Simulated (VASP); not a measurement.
Set up this calculation in VASP 6.6.1, as the native input.

* Task: electric field gradients
* Functional: PBE
* Potentials or basis: VASP PAW PBE potentials, release 64 (Hg)
* Cutoff: 520 eV
* k mesh: 12 × 12 × 12
* Occupations: fermi-dirac, width 0.05 eV
* Spin: no spin polarisation
* Dipole correction: no
* Further INCAR settings: ALGO = Normal; EDIFF = 1e-08; NBANDS = 12

The structure of Hg lies in POSCAR:

```
Hg
1.0
    3.1542793418      0.0000000000      0.0000000000
    0.0000000000      3.1542793418      0.0000000000
    0.0000000000      0.0000000000      3.1542793418
Hg
1
Direct
    0.0000000000      0.0000000000      0.0000000000
```

This cell differs from its parent crystal: volume scaled by 1.06.

One way to write it, as run:

INCAR

```
SYSTEM = Hg
ALGO     = Normal         ! electronic algorithm
EDIFF    = 1E-8           ! SCF threshold, eV
ENCUT    = 520            ! plane-wave cutoff, eV
GGA      = PE             ! functional
ISIF     = 2              ! what is computed and relaxed
ISMEAR   = -1             ! smearing method
LASPH    = .TRUE.         ! aspherical terms in the spheres
LCHARG   = .FALSE.        ! write CHGCAR
LEFG     = .TRUE.       
LREAL    = .FALSE.        ! projectors in reciprocal space
LWAVE    = .FALSE.        ! write WAVECAR
NBANDS   = 12             ! bands
NELM     = 100            ! most SCF steps
PREC     = Accurate       ! precision mode
SIGMA    = 0.05           ! smearing width, eV
```

KPOINTS

```
k-points
0
G
  12 12 12
  0 0 0
```

Potentials or basis: VASP PAW PBE potentials, release 64 (Hg).

Run with:

```sh
$ cat potpaw_PBE.64/Hg/POTCAR > POTCAR
$ mpirun -np 1 vasp_std > vasp.out
```

Results of the run:

```yaml
Pressure: -0.2 GPa
Band_gap_on_the_k_mesh: zero (band 6 reaches 4.18 eV, above the bottom of band 7 at -0.13 eV)
```

Caveat: without QUAD_EFG the Cq values of the log hold for a quadrupole moment of 1 mb, not for the nuclei; spin-orbit coupling is left out, which moves the levels of the heavy elements.

Run time: 8.3 s on 1 thread of Intel(R) Xeon(R) 6975P-C (Granite Rapids) (shared host), peak memory 0.15 GiB.
